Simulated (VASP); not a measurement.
HfSi31 (a cell with a defect), 32 atoms in the cell. The cell holds a defect, 32 atoms: a = 9.412 Å, b = 9.412 Å, c = 9.412 Å, α = 109.47°, β = 109.47°, γ = 109.47°. 

- Program: VASP 6.6.1
- Task: relaxation of the atoms
- Functional: PBEsol
- Potentials or basis: VASP PAW PBE potentials, release 64 (Hf_pv, Si)
- Cutoff: 520 eV
- k mesh: 2 × 2 × 2, shifted
- Occupations: gaussian, width 0.02 eV
- Spin: no spin polarisation
- Dipole correction: no
- Further INCAR settings: LREAL = Auto; ALGO = Normal; EDIFF = 1e-06; IBRION = 2; EDIFFG = -0.03; NSW = 60

Potentials or basis: VASP PAW PBE potentials, release 64 (Hf_pv, Si).

Launch:

```sh
$ cat potpaw_PBE.64/Hf_pv/POTCAR potpaw_PBE.64/Si/POTCAR > POTCAR
$ mpirun -np 2 vasp_std > vasp.out
```

Hardware: 2 MPI ranks on AMD EPYC 7R43 64-Core Processor (Zen 3), with other jobs on the host.

**Question.** How long does it take, and how much memory?

**Answer.** Wall time 9.5 min on 2 MPI ranks on AMD EPYC 7R43 64-Core Processor (Zen 3), on a shared host, peak memory 0.76 GiB a rank. Counts: scf iterations 54, k points 2, ion steps 7.
